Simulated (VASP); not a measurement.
Input of a VASP 6.6.1 run:

File INCAR:

```
SYSTEM = BiB
  PREC = Accurate
  ENCUT = 500
  EDIFF = 1E-6
  ISMEAR = -1
  SIGMA = 0.1
  LREAL = .False.
  LASPH = .True.
  NELM = 120
  ALGO = Normal
  ISIF = 2
  LWAVE = .False.
  LCHARG = .False.
  GGA = PE
  NBANDS = 26
  GGA_COMPAT = .False.
```

KPOINTS

```
Automatic mesh
0
Gamma
  10 10 6
  0 0 0
```

The input POSCAR:

```
BiB
1.0
    3.1080817692      0.0000000000      0.0000000000
   -1.5540408846      2.6916777692      0.0000000000
    0.0000000000      0.0000000000      5.8898380076
Bi B
2 2
Direct
    0.0000000000      0.0000000000      0.0000000000
    0.0000000000      0.0000000000      0.5000000000
    0.3333333333      0.6666666667      0.2500000000
    0.6666666667      0.3333333333      0.7500000000
```

Potentials or basis: VASP PAW PBE potentials, release 64 (Bi_d, B).

The run is started by

```console
$ cat potpaw_PBE.64/Bi_d/POTCAR potpaw_PBE.64/B/POTCAR > POTCAR
$ mpirun -np 1 vasp_std > vasp.out
```

**Question.** Estimate the pressure.

**Answer.** 88.0 GPa.

**Question.** Predict the band gap on the k mesh.

**Answer.** Zero (bands 18 and 19 overlap by 4.89 eV).

Caveat: the cell stands under pressure; spin-orbit coupling is left out, which moves the levels of the heavy elements.

The PBE single point behind this (4 atoms in its input) needed 27 s on one MPI rank of Intel Xeon 8481C. The host was shared with other jobs, which can slow a run.
